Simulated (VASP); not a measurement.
Runs of VASP 6.6.1 on Al2O3. The structure is that of space group R3m (No. 160), or close to it. The cells are those of the table. 

| level | cell | gap on the mesh (eV) | pressure (GPa) | largest force (eV/Å) |
| --- | --- | --- | --- | --- |
| PBE | a = 7.050 Å, angles 22.5°, 5 atoms | 2.98 | (b) | 0.64 |
| PBE+D3(BJ) | a = 5.739 Å, angles 31.2°, 5 atoms | 3.96 | 2.4 | 0.62 |
| PBE | a = 5.309 Å, angles 35.5°, 5 atoms | 3.26 | (a) | 3.58 |
| PBEsol | a = 7.050 Å, angles 22.5°, 5 atoms | 2.90 | 25.4 | 0.67 |

Alike in all rows: task single point; potentials or basis VASP PAW PBE potentials, release 64 (Al, O); no spin polarisation; k mesh 12 × 12 × 12; cutoff (eV) 600; smearing gaussian 0.05 eV.

Question: Fill in the values left out.

Answer: (a) 12.9; (b) 30.2.

Caveats: the cell stands under pressure (at least some runs); three body term missing (at least some runs); forces of over 1 eV/Å act on the atoms, so gaps and moduli don't describe the material at rest (at least some runs); the PAW data sets were made with another functional, which shifts forces and pressure a little (at least some runs).

A k mesh can miss the band edges.

Wall-clock times with 5 atoms in the input: PBE+D3(BJ) single point, 11 min; PBE single point (2 runs), 11 to 24 min each; PBEsol single point, 24 min. They ran on one MPI rank of Intel Xeon 8259CL. Launch command: `mpirun -np 1 vasp_std > vasp.out`. The times give a sense of scale, and aren't a controlled comparison. The hosts were shared, so the times are rough.
